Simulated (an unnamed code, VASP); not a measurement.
**In4TeS in VASP and in the unnamed code**

File INCAR:

```
PREC = Accurate ; ENCUT = 600
EDIFF = 1E-7 ; ISMEAR = 0
SIGMA = 0.1 ; LREAL = F
LASPH = T ; NELM = 80
ALGO = Normal ; ISIF = 3
LWAVE = F ; LCHARG = F
GGA = PE ; IBRION = 2
NSW = 90 ; EDIFFG = -0.04
```

Contents of KPOINTS:

```
Automatic mesh
0
Gamma
  4 4 4
```

POSCAR

```
In4TeS
1.0
    4.6768800300     -4.7173003600      0.0000000000
    4.6768800300      4.7173003600      0.0000000000
    0.0000000000      0.0000000000      4.1856244400
In Te S
4 1 1
Direct
    0.7958980100      0.2041019900      0.5000000000
    0.3072359900      0.3072359900      0.0000000000
    0.6927640100      0.6927640100      0.0000000000
    0.2041019900      0.7958980100      0.5000000000
    0.5000000000      0.5000000000      0.5000000000
    0.0000000000      0.0000000000      0.0000000000
```

Input for the unnamed code:

```yaml
crystal:
  lattice:
    - [4.67688003, -4.71730036, 0.0]
    - [4.67688003, 4.71730036, 0.0]
    - [0.0, 0.0, 4.18562444]
  atoms:
    - { symbol: In, position: [0.79589801, 0.20410199, 0.5] }
    - { symbol: In, position: [0.30723599, 0.30723599, 0.0] }
    - { symbol: In, position: [0.69276401, 0.69276401, 0.0] }
    - { symbol: In, position: [0.20410199, 0.79589801, 0.5] }
    - { symbol: Te, position: [0.5, 0.5, 0.5] }
    - { symbol: S, position: [0.0, 0.0, 0.0] }
basis:
  ecutwfc: 420
kpoints:
  mp_grid: { grid: [4, 4, 4] }
hamiltonian:
  xc: pbe
scf:
  occupations: { method: gaussian, width: 0.1 }
  lower_state_search: "off"
output:
  forces: true
  stress: true
  eigenvalues: true
relax:
  adjacent_minimum: "off"
  f_tol: 0.04
  max_steps: 70
  cell: { stress_tol: 0.4 }
```

Change from the starting cell: species swapped into the CaPbI4 type (Cmmm, No. 65).

Alike in both runs: task relaxation of cell and atoms; functional PBE; k mesh 4 × 4 × 4; occupations gaussian, width 0.1 eV; no spin polarisation.

|  | VASP | unnamed code |
| --- | --- | --- |
| version | VASP 6.6.1 | unnamed code |
| potentials or method | VASP PAW PBE potentials, release 64 (In_d, Te, S) | scalar-relativistic, plane waves, PAW |
| plane-wave cutoff (eV) | 600 | 420 |
| valence electrons in the cell | 64 | 74 |

```tsv
	VASP	unnamed code	unnamed code less VASP
gap on the k mesh at the Fermi level, each at its own relaxed structure (eV)	none	none	-
relaxed volume (Å³/atom)	40.46	39.70	-0.766
relaxed length of the cell vector where the two differ most in proportion (Å)	4.462	4.578	+0.1164
```

A gap of «none» marks a metal or a gap that the smearing closes. VASP's potentials hold 64 valence electrons a cell and the unnamed code's 74, so a difference there can come from the potentials and not from the codes.

The k mesh is coarse, so the values compare programs but aren't converged. Spin-orbit coupling is off throughout. Noted on VASP's run: the volume moved by over 15 %.

How long it took:

- unnamed code: 155 s of wall time on 1 thread of an Intel Xeon at 2.5 GHz (Skylake/Cascade Lake), started by `dft run input.yaml --threads 1 --pin off --max-ram 2560MiB --backend cpu --events-out ev --progress --plain --runs-dir out`.

Each time is that of a single run on a host shared with other jobs, which can slow it. The unnamed code's time covers its whole relaxation, of 6 steps. The unnamed code was a development build.
